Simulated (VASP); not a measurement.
Wanted: the native input for a VASP 6.6.1 run.

* Task: single point
* Functional: PBE
* Potentials or basis: VASP PAW PBE potentials, release 64 (Mg, Cd, S)
* Cutoff: 600 eV
* k mesh: 4 × 4 × 3
* Occupations: gaussian, width 0.2 eV
* Spin: no spin polarisation
* Dipole correction: no
* Further INCAR settings: ALGO = Normal; EDIFF = 1e-06; NBANDS = 35

The structure of Mg2Cd3S2 lies in POSCAR:

```
Mg2Cd3S2
1.0
    5.4931686858      0.0000000029      0.0000000000
   -2.7465843455      4.7572236277      0.0000000000
    0.0000000000      0.0000000000      6.0298503379
Mg Cd S
2 3 2
Direct
    0.3333333333      0.6666666667      0.5221148884
    0.6666666667      0.3333333333      0.4778851116
    0.5000000000      0.0000000000      0.0000000000
    0.0000000000      0.5000000000      0.0000000000
    0.5000000000      0.5000000000      0.0000000000
    0.0000000000      0.0000000000      0.7280629475
    0.0000000000      0.0000000000      0.2719370525
```

The cell was generated, and may not be a known phase.

These files were run (other wordings do the same):

INCAR

```
SYSTEM = Mg2Cd3S2
ALGO     = Normal         ! electronic algorithm
EDIFF    = 1E-6           ! SCF threshold, eV
ENCUT    = 600            ! plane-wave cutoff, eV
GGA      = PE             ! functional
GGA_COMPAT= .FALSE.      
ISIF     = 2              ! what is computed and relaxed
ISMEAR   = 0              ! smearing method
LASPH    = .TRUE.         ! aspherical terms in the spheres
LCHARG   = .FALSE.        ! write CHGCAR
LREAL    = .FALSE.        ! projectors in reciprocal space
LWAVE    = .FALSE.        ! write WAVECAR
NBANDS   = 35             ! bands
NELM     = 120            ! most SCF steps
PREC     = Accurate       ! precision mode
SIGMA    = 0.2            ! smearing width, eV
```

KPOINTS

```
k-points
0
G
  4 4 3
  0 0 0
```

Potentials or basis: VASP PAW PBE potentials, release 64 (Mg, Cd, S).

The run is started by

```bash
$ cat potpaw_PBE.64/Mg/POTCAR potpaw_PBE.64/Cd/POTCAR potpaw_PBE.64/S/POTCAR > POTCAR
$ mpirun -np 1 vasp_std > vasp.out
```

Results of the run:

| Item | Value |
| --- | --- |
| Pressure | 0.7 GPa |
| Largest force | 0.073 eV/Å |
| Band gap on the k mesh | zero (bands 26 and 27 overlap by 0.73 eV) |

Caveat: semilocal functionals underestimate gaps, and a narrow one can read as zero.

Run time: 68 s on 1 thread of Intel Xeon 8481C, on a shared host, peak memory 0.35 GiB.
